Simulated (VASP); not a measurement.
Write the native input for VASP 6.6.1 that does the following.

| Quantity | Value |
| --- | --- |
| Task | relaxation of cell and atoms |
| Functional | PBE |
| Potentials or basis | VASP PAW PBE potentials, release 64 (Co, Si) |
| Cutoff | 600 eV |
| k mesh | 11 × 11 × 6 |
| Occupations | fermi-dirac, width 0.05 eV |
| Spin | no spin polarisation |
| Target pressure | -0.00054 GPa |
| Dipole correction | no |
| Further INCAR settings | ALGO = Normal; EDIFF = 1e-06; IBRION = 2; EDIFFG = -0.005; NSW = 60; ISIF = 3 |

The structure of CoSi (NiAs type) lies in POSCAR:

```
CoSi
1.0
    3.3548153425      0.0000000000      0.0000000000
   -1.6774076713      2.9053553116      0.0000000000
    0.0000000000      0.0000000000      5.1999637809
Co Si
2 2
Direct
    0.0000000000      0.0000000000      0.0000000000
    0.0000000000      0.0000000000      0.5000000000
    0.3333333333      0.6666666667      0.2500000000
    0.6666666667      0.3333333333      0.7500000000
```

These files were run (other wordings do the same):

INCAR

```
SYSTEM = CoSi
ALGO = Normal
EDIFF = 1E-6
EDIFFG = -0.005
ENCUT = 600
GGA = PE
IBRION = 2
ISIF = 3
ISMEAR = -1
LASPH = .True.
LCHARG = .False.
LREAL = .False.
LWAVE = .False.
NELM = 60
NSW = 60
PREC = Accurate
PSTRESS = -0.0054
SIGMA = 0.05
```

KPOINTS

```
k-points
0
Gamma
  11 11 6
  0 0 0
```

Potentials or basis: VASP PAW PBE potentials, release 64 (Co, Si).

Run with:

```bash
$ cat potpaw_PBE.64/Co/POTCAR potpaw_PBE.64/Si/POTCAR > POTCAR
$ mpirun -np 1 vasp_std > vasp.out
```

It gave:

The relaxed volume is 12.41 Å³/atom, the relaxed cell is a = 3.377 Å, b = 3.377 Å, c = 5.026 Å, α = 90.00°, β = 90.00°, γ = 120.00° and the space group after relaxing (to 0.1 Å) is P6_3/mmc (No. 194). The energy change on relaxing (the run minimises the enthalpy) is -10.0 meV/atom. The ionic steps are 9, the pressure after relaxing is 0.0 GPa and the band gap on the k mesh is zero (bands 13 and 14 overlap by 3.27 eV).

Caveat: the cell is relaxed towards a set pressure, so the run minimises the enthalpy, not the energy; the run has no spin polarisation.

Wall time 11 min on 1 thread of AMD EPYC 7R13, on a shared host, peak memory 0.2 GiB.
